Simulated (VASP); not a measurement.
Set up this calculation in VASP 6.6.1, as the native input.

- Task: single point
- Functional: PBEsol
- Potentials or basis: VASP PAW PBE potentials, release 64 (Fe)
- Cutoff: 520 eV
- k mesh: 24 × 24 × 12
- Occupations: gaussian, width 0.15 eV
- Spin: no spin polarisation
- Dipole correction: no
- Further INCAR settings: ALGO = Normal; EDIFF = 1e-06; NBANDS = 15

The structure of Fe lies in POSCAR:

```
Fe
1.0
    2.4341575853      0.0000000000      0.0000000000
   -1.2170787927      2.1080423057      0.0000000000
    0.0000000000      0.0000000000      3.9571925041
Fe
2
Direct
    0.3333333333      0.6666666667      0.2500000000
    0.6666666667      0.3333333333      0.7500000000
```

This isn't the form of Fe at room conditions, which is bcc.

This cell differs from its parent crystal: strain +0.0300 x Voigt [0, 0, 1, 0, 0, 0].

The input as run:

INCAR

```
PREC = Accurate
ENCUT = 520
EDIFF = 1E-6
ISMEAR = 0
SIGMA = 0.15
LREAL = F
LASPH = T
NELM = 100
ALGO = Normal
ISIF = 2
LWAVE = F
LCHARG = T
GGA = PS
LELF = T
LVHAR = T
NBANDS = 15
```

KPOINTS

```
Automatic mesh
0
Gamma
  24 24 12
```

Potentials or basis: VASP PAW PBE potentials, release 64 (Fe).

The run is started by

```console
$ cat potpaw_PBE.64/Fe/POTCAR > POTCAR
$ mpirun -np 1 vasp_std > vasp.out
```

Results of the run:

- Pressure: -10.4 GPa
- Band gap on the k mesh: zero (bands 8 and 9 overlap by 1.87 eV)

Caveat: the cell differs from its parent crystal (strain +0.0300 x Voigt [0, 0, 1, 0, 0, 0]); the cell stands under tension; the PAW data sets were made with another functional, which shifts forces and pressure a little; the run has no spin polarisation.

It took 63 s on 1 thread of Intel(R) Xeon(R) Platinum 8488C (Sapphire Rapids) (shared host), peak memory 0.22 GiB.
